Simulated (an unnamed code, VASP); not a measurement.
# Two plane-wave programs on C

Contents of POSCAR:

```
C
1.0
    2.5098396852      0.0000000000      0.0000000000
   -1.2549198426      2.1735849268      0.0000000000
    0.0000000000      0.0000000000      8.2803246248
C
8
Direct
   -0.0666589431     -0.0487977331      0.0929334757
    0.0666589431      0.0487977331      0.5929334757
    0.0666589431      0.0487977331      0.4070665243
   -0.0666589431     -0.0487977331      0.9070665243
    0.2789132051      0.6268283678      0.1554962089
    0.7210867949      0.3731716322      0.6554962089
    0.3877534616      0.7065049655      0.3445037911
    0.6122465384      0.2934950345      0.8445037911
```

The input INCAR.step1:

```
PREC     = Accurate       # precision mode
ENCUT    = 520            # plane-wave cutoff, eV
ISMEAR   = 0              # smearing method
SIGMA    = 0.05           # smearing width, eV
LREAL    = False          # projectors in reciprocal space
LASPH    = True           # aspherical terms in the spheres
NELM     = 60             # most SCF steps
NBANDS   = 26             # bands
GGA      = PE             # functional
ALGO     = Normal         # electronic algorithm
EDIFF    = 1E-4           # SCF threshold, eV
LWAVE    = True           # write WAVECAR
LCHARG   = False          # write CHGCAR
```

The input INCAR.step2:

```
PREC     = Accurate       # precision mode
ENCUT    = 520            # plane-wave cutoff, eV
EDIFF    = 1E-7           # SCF threshold, eV
ISMEAR   = 0              # smearing method
SIGMA    = 0.05           # smearing width, eV
LREAL    = False          # projectors in reciprocal space
LASPH    = True           # aspherical terms in the spheres
NELM     = 60             # most SCF steps
ALGO     = Normal         # electronic algorithm
ISIF     = 2              # what is computed and relaxed
LWAVE    = False          # write WAVECAR
LCHARG   = True           # write CHGCAR
METAGGA  = R2SCAN         # meta-GGA
LMIXTAU  = True         
LELF     = True           # ELF
LVHAR    = True         
NBANDS   = 26             # bands
ISTART   = 1
```

KPOINTS

```
regular mesh
0
Gamma
  12 12 4
```

Input for the unnamed code:

```yaml
crystal:
  lattice:
    - [2.5098396852, 0.0, 0.0]
    - [-1.2549198426, 2.1735849268, 0.0]
    - [0.0, 0.0, 8.2803246248]
  atoms:
    - { symbol: C, position: [-0.0666589431, -0.0487977331, 0.0929334757] }
    - { symbol: C, position: [0.0666589431, 0.0487977331, 0.5929334757] }
    - { symbol: C, position: [0.0666589431, 0.0487977331, 0.4070665243] }
    - { symbol: C, position: [-0.0666589431, -0.0487977331, 0.9070665243] }
    - { symbol: C, position: [0.2789132051, 0.6268283678, 0.1554962089] }
    - { symbol: C, position: [0.7210867949, 0.3731716322, 0.6554962089] }
    - { symbol: C, position: [0.3877534616, 0.7065049655, 0.3445037911] }
    - { symbol: C, position: [0.6122465384, 0.2934950345, 0.8445037911] }
basis:
  ecutwfc: 500
kpoints:
  mp_grid: { grid: [12, 12, 4] }
hamiltonian:
  xc: r2scan
scf:
  occupations: { method: gaussian, width: 0.05 }
output:
  forces: true
  stress: true
  eigenvalues: true
```

Change from the starting cell: mode 4 (400.3 1/cm) frozen in, largest displacement +0.150 Å.

Alike in both runs: task single point; functional r2SCAN; k mesh 12 × 12 × 4; occupations gaussian, width 0.05 eV; no spin polarisation.

```csv
,VASP,unnamed code
version,VASP 6.6.1,unnamed code
potentials or method,"VASP PAW PBE potentials, release 64 (C)","scalar-relativistic, plane waves, PAW"
plane-wave cutoff (eV),520,500
valence electrons in the cell,32,32
```

The unnamed code gave:

| Property | Result |
| --- | --- |
| gap on the k mesh at the Fermi level (eV) | 4.71 |
| least direct gap on the mesh (eV) | 5.62 |
| pressure (GPa) | 0.3 |
| traceless stress, the component that is largest in VASP (GPa) | -1.55 |
| rms of the force components (eV/Å) | 0.563 |

**Question.** Which values does VASP return?

**Answer.** gap on the k mesh at the Fermi level (eV): 4.69; least direct gap on the mesh (eV): 5.58; pressure (GPa): 1.4; traceless stress, the component that is largest in VASP (GPa): -1.53; rms of the force components (eV/Å): 0.563.

VASP's potentials were made for PBE, not for r2SCAN. Atom by atom the forces differ by 0.009 eV/Å (rms over components). With one functional, cell and mesh, what is left measures potentials, basis and numerics.

Run times:

- unnamed code: 5.5 s of wall time on 2 threads of an AMD EPYC 9R45 (Zen 5), started by `dft run input.yaml --threads 2 --pin off --max-ram 5120MiB --backend cpu --events-out ev --progress --plain --runs-dir out`.

Each time is that of a single run on a host shared with other jobs, which can slow it. A time includes anything else that the run computed. The unnamed code was a development build. These times show the scale of the cost.
